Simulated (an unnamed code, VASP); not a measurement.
**Two plane-wave programs on ReB3**

```xyz
4
Lattice="2.9250 0.0000 0.0000 0.0000 3.9630 0.0000 0.0000 0.0000 2.9164" Properties=species:S:1:pos:R:3 pbc="T T T"
Re    0.0000    1.9815    1.7585
B     1.4625    3.0597    0.3164
B     1.4625    0.9033    0.3164
B     0.0000    0.0000    0.5230
```

Change from the starting cell: the structure that the rattled cell fell into.

Alike in both runs: functional PBE; k mesh 16 × 12 × 16; occupations gaussian, width 0.1 eV; no spin polarisation.

The unnamed code relaxed the structure, and its values are those at the end. VASP's run is a single point on that final structure, the one shown.

```csv
,VASP,unnamed code
version,VASP 6.6.1,unnamed code
potentials or method,"VASP PAW PBE potentials, release 64 (Re, B)","scalar-relativistic, plane waves, PAW"
plane-wave cutoff (eV),520,420
valence electrons in the cell,16,24
```

|  | VASP | unnamed code | unnamed code less VASP |
| --- | --- | --- | --- |
| gap on the k mesh at the Fermi level (eV) | none | none | - |
| pressure (GPa) | 1.0 | 0.0 | -1.04 |
| rms of the force components (eV/Å) | 0.027 | 0.000 | -0.0263 |

A gap of «none» marks a metal or a gap that the smearing closes. The functional is the same, so the differences come from potentials, cutoffs and numerics. VASP's potentials hold 16 valence electrons a cell and the unnamed code's 24, so a difference there can come from the potentials and not from the codes.

Spin-orbit coupling is off throughout.

How long it took:

- unnamed code: 7.4 min of wall time on 1 thread of an Intel Xeon at 2.5 GHz (Skylake/Cascade Lake), started by `dft run input.yaml --threads 1 --pin off --max-ram 2560MiB --backend cpu --events-out ev --progress --plain --runs-dir out`.

Each run was timed once on a host shared with other jobs, which can slow it. The unnamed code's time covers its whole relaxation, of 7 steps. The unnamed code was a development build.
